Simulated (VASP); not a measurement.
# NaNb2O5 (P-6m2) in VASP: single point with PBE

Aim: the single point of NaNb2O5 with PBE.

Program: VASP 6.6.1. These are calculated values, not measurements. Logs are shortened: lines on timing, memory, paths and dates and some standing lists are left out, and cuts for length are marked.

### 1 The cell of the first run

Symmetry: P-6m2, No. 187, hexagonal system. The conventional cell has a = 7.358 Å, b = 7.358 Å, c = 4.428 Å, α = 90.00°, β = 90.00°, γ = 120.00°. Na (site symmetry -6m2) has 18 O at 4.25 to 4.31 Å and 2 Na at 4.43 Å and 12 Nb at 4.79 Å within 5.6 Å. Within 2.9 Å of Nb (site symmetry -6m2) lie 5 O at 2.21 to 2.47 Å. Nb (site symmetry -6m2) has 5 O at 1.77 to 2.21 Å within 2.4 Å. O (site symmetry -6m2) has 2 Nb at 2.21 Å within 2.9 Å. Within 2.5 Å of O (site symmetry mm2) lie 2 Nb at 1.77 to 2.47 Å. O (site symmetry -6m2) has 2 Nb at 2.21 Å and 6 O at 2.84 Å within 2.9 Å.

The cell was generated, and may not be a known phase.

### 2 Single point, PBE

File INCAR:

```
SYSTEM = NaNb2O5
PREC = Accurate
ENCUT = 600
EDIFF = 1E-6
ISMEAR = 0
SIGMA = 0.1
LREAL = .FALSE.
LASPH = .TRUE.
NELM = 120
ALGO = Normal
ISIF = 2
LWAVE = .FALSE.
LCHARG = .TRUE.
GGA = PE
LELF = .TRUE.
LVHAR = .TRUE.
NBANDS = 42
GGA_COMPAT = .FALSE.
```

File KPOINTS:

```
Automatic mesh
0
G
  3 3 4
  0 0 0
```

File POSCAR:

```
NaNb2O5
1.0
    7.3583562900      0.0000000000      0.0000000000
   -3.6791781400      6.3725234700      0.0000000000
    0.0000000000      0.0000000000      4.4281500200
Na Nb O
1 2 5
Direct
    0.0000000000      0.0000000000      0.0000000000
    0.3333333300      0.6666666700      0.5000000000
    0.6666666700      0.3333333300      0.5000000000
    0.3333333300      0.6666666700      0.0000000000
    0.9450767000      0.4725383500      0.5000000000
    0.5274616500      0.4725383500      0.5000000000
    0.5274616500      0.0549233000      0.5000000000
    0.6666666700      0.3333333300      0.0000000000
```

Potentials or basis: VASP PAW PBE potentials, release 64 (Na_pv, Nb_sv, O).

Launch:

```bash
$ cat potpaw_PBE.64/Na_pv/POTCAR potpaw_PBE.64/Nb_sv/POTCAR potpaw_PBE.64/O/POTCAR > POTCAR
$ mpirun -np 1 vasp_std > vasp.out
```

OUTCAR:

```text
SYSTEM = NaNb2O5
   PREC = Accurate
   ENCUT = 600
   EDIFF = 1E-6
   ISMEAR = 0
   LREAL = .FALSE.
   LASPH = .TRUE.
   NELM = 120
   ISIF = 2
   GGA = PE

 ion  position               nearest neighbor table
   1  0.000  0.000  0.000-
   2  0.333  0.667  0.500-   4 2.21   4 2.21   7 2.47   5 2.47   6 2.47
   3  0.667  0.333  0.500-   7 1.77   5 1.77   6 1.77   8 2.21   8 2.21
   4  0.333  0.667  0.000-   2 2.21   2 2.21
   5  0.945  0.473  0.500-   3 1.77   2 2.47
   6  0.527  0.473  0.500-   3 1.77   2 2.47
   7  0.527  0.055  0.500-   3 1.77   2 2.47
   8  0.667  0.333  0.000-   3 2.21   3 2.21

  LATTYP: Found a hexagonal cell.
 ALAT       =     7.3583562900
 C/A-ratio  =     0.6017852147

  Lattice vectors:

 A1 = (   7.3583562900,   0.0000000000,   0.0000000000)
 A2 = (  -3.6791781400,   6.3725234700,   0.0000000000)
 A3 = (   0.0000000000,   0.0000000000,   4.4281500200)

Analysis of symmetry for initial positions (statically):
=====================================================================
 Subroutine PRICEL returns:
 Original cell was already a primitive cell.

 Routine SETGRP: Setting up the symmetry group for a
 hexagonal supercell.

 Subroutine GETGRP returns: Found 12 space group operations
 (whereof 12 operations were pure point group operations)
 out of a pool of 24 trial point group operations.

The static configuration has the point symmetry D_3h.

Analysis of symmetry for dynamics (positions and initial velocities):
=====================================================================
 Subroutine PRICEL returns:
 Original cell was already a primitive cell.

 Routine SETGRP: Setting up the symmetry group for a
 hexagonal supercell.

 Subroutine GETGRP returns: Found 12 space group operations
 (whereof 12 operations were pure point group operations)
 out of a pool of 24 trial point group operations.

The dynamic configuration has the point symmetry D_3h.

 Subroutine INISYM returns: Found 12 space group operations
 (whereof 12 operations are pure point group operations),
 and found     1 'primitive' translations

----------------------------------------------------------------------------------------

                                     Primitive cell

  volume of cell :     207.6417

  direct lattice vectors                    reciprocal lattice vectors
     7.358356290  0.000000000  0.000000000     0.135899916  0.078461853  0.000000000
[... 87 lines left out ...]
   NFREE  =      0    steps in history (QN), initial steepest desc. (CG)
   ISIF   =      2    stress and relaxation
   ISYM   =      2    0-nonsym 1-usesym 2-fastsym
   POTIM  = 0.5000    time-step for ionic-motion
   TEBEG  =    0.0;   TEEND  =   0.0 temperature during run
   PSTRESS=    0.0 pullay stress
   NELECT =      63.0000    total number of electrons
   NUPDOWN=      -1.0000    fix difference up-down
   EMIN   =  10.00;   EMAX   =-10.00  energy-range for DOS
   EFERMI =   0.00;   METHOD = LEGACY
   ISMEAR =     0;   SIGMA  =   0.10  broadening in eV -4-tet -1-fermi 0-gaus
   EFERMI_NEDOS =   21; number of points for ismear=-14 and -15
   IALGO  =     38    algorithm
   IMIX   =      4    mixing-type and parameters
     AMIX     =   0.40;   BMIX     =  1.00
     AMIX_MAG =   1.60;   BMIX_MAG =  1.00
  volume/ion in A,a.u.               =      25.96       175.15
  Fermi-wavevector in a.u.,A,eV,Ry     =   1.100061  2.078814 16.464879  1.210134
  Thomas-Fermi vector in A             =   2.236466
   LORBIT       =      0    0 simple, 1 ext, 2 COOP (PROOUT), +10 PAW based schemes
   GGA     = PE    functional components
   LHFCALC =     F    Hartree Fock is set to
   AEXX    =    0.0000 exact exchange contribution
   IVDW    =     0    specifies the selected vdW correction
   LEPSILON=     F    determine dielectric tensor
   LRPA    =     F    only Hartree local field effects (RPA)
 non-spin polarized calculation
 Gauss-broadening in eV      SIGMA  =   0.10
  energy-cutoff  :      600.00
  volume of cell :      207.64
 maximum number of plane-waves:      6960
 NGX is ok and might be reduce to    60

 number of electron      62.9999995 magnetization

 Free energy of the ion-electron system (eV)
  ---------------------------------------------------
  ext. energy  EPLUGINS =         0.00000000
  ---------------------------------------------------
  free energy    TOTEN  =       -57.65428573 eV

  energy without entropy =      -57.61966273  energy(sigma->0) =      -57.63697423

 E-fermi :   0.8635     XC(G=0):  -6.8927

 val. band max:        0.8525640484   @ k =   0.0000   0.0000   0.2500
 cond. band min:       0.8723724346   @ k =   0.3333   0.0000   0.0000
 fundamental gap:      0.0198083862
 Fermi energy:         0.8635147461

 k-point     1 :       0.0000    0.0000    0.0000
  band No.  band energies     occupation
      1     -56.3000      2.00000
      2     -54.2074      2.00000
      3     -32.3230      2.00000
      4     -32.3230      2.00000
      5     -31.9445      2.00000
      6     -30.9099      2.00000
[... 394 lines left out ...]
     41       5.7779      0.00000
     42       5.8234      0.00000

------------------------ aborting loop because EDIFF is reached ----------------------------------------

  FORCE on cell =-STRESS in cart. coord.  units (eV):
  Direction    XX          YY          ZZ          XY          YZ          ZX
  --------------------------------------------------------------------------------------
  -------------------------------------------------------------------------------------
  Total       -4.8906412     -4.8906412    -25.4922564     -0.0000000      0.0000000      0.0000000
  in kB      -37.7365161    -37.7365161   -196.6999631     -0.0000000      0.0000000      0.0000000
  external PRESSURE =     -90.7243318 kB  Pullay stress =       0.0000000 kB

 VOLUME and BASIS-vectors are now :
 -----------------------------------------------------------------------------
  energy-cutoff  :      600.00
  volume of cell :      207.64
      direct lattice vectors                 reciprocal lattice vectors
     7.358356290  0.000000000  0.000000000     0.135899916  0.078461853  0.000000000
    -3.679178140  6.372523470  0.000000000     0.000000000  0.156923706  0.000000000
     0.000000000  0.000000000  4.428150020     0.000000000  0.000000000  0.225827941

 POSITION                                       TOTAL-FORCE (eV/Angst)
 -----------------------------------------------------------------------------------
      0.00000      0.00000      0.00000         0.000000      0.000000     -0.000000
     -0.00000      4.24835      2.21408         0.000000      0.000000     -0.000000
      3.67918      2.12417      2.21408         0.000000      0.000000     -0.000000
     -0.00000      4.24835      0.00000         0.000000      0.000000     -0.000000
      5.21566      3.01126      2.21408         5.799615      3.348409      0.000000
      2.14270      3.01126      2.21408        -5.799615      3.348409      0.000000
      3.67918      0.35000      2.21408        -0.000000     -6.696819      0.000000
      3.67918      2.12417      0.00000         0.000000      0.000000     -0.000000
 -----------------------------------------------------------------------------------
    total drift:                               -0.000000     -0.000000     -0.000000

  FREE ENERGIE OF THE ION-ELECTRON SYSTEM (eV)
  ---------------------------------------------------
  free  energy   TOTEN  =       -57.6542857312 eV

  energy  without entropy=      -57.6196627272  energy(sigma->0) =      -57.63697423
```

OSZICAR:

```text
N       E                     dE             d eps       ncg     rms          rms(c)
DAV:   1     0.743485527439E+03    0.74349E+03   -0.33268E+04   780   0.155E+03
DAV:   2     0.170813060689E+02   -0.72640E+03   -0.69302E+03   980   0.503E+02
DAV:   3    -0.727205330340E+02   -0.89802E+02   -0.88562E+02  1150   0.172E+02
[... 16 lines left out ...]
DAV:  20    -0.576542779463E+02   -0.95270E-04   -0.42733E-04   876   0.822E-02    0.377E-02
DAV:  21    -0.576543125195E+02   -0.34573E-04   -0.86086E-05  1020   0.510E-02    0.458E-02
DAV:  22    -0.576542990095E+02    0.13510E-04   -0.10818E-05   808   0.190E-02    0.343E-02
DAV:  23    -0.576542847935E+02    0.14216E-04   -0.10087E-05  1016   0.158E-02    0.577E-03
DAV:  24    -0.576542857312E+02   -0.93775E-06   -0.16459E-06   662   0.699E-03
   1 F= -.57654286E+02 E0= -.57636974E+02  d E =-.346230E-01
```

Run time: 3 min. Hardware: 1 thread of Intel Xeon 8481C, shared host; peak memory 0.38 GiB.

Results:

```
Free energy            : -57.6543 eV
Pressure               : -9.1 GPa
Largest force          : 6.697 eV/Å
Band gap on the k mesh : zero (an odd number of electrons rules out a gap without spin polarisation)
```

Forces in eV/Å, atoms in the order of the input:
```
Na   0.000  0.000  0.000
Nb   0.000  0.000  0.000
Nb   0.000  0.000  0.000
O    0.000  0.000  0.000
O    5.800  3.348  0.000
O   -5.800  3.348  0.000
O    0.000 -6.697  0.000
O    0.000  0.000  0.000
```

Stress tensor (GPa, compression positive):
```
 -3.77   0.00   0.00
  0.00  -3.77   0.00
  0.00   0.00 -19.67
```

Caveat: the stress differs along the axes, from -20 to -4 GPa; an odd number of electrons without spin polarisation forces a metal; a magnetic or distorted state may lie lower.
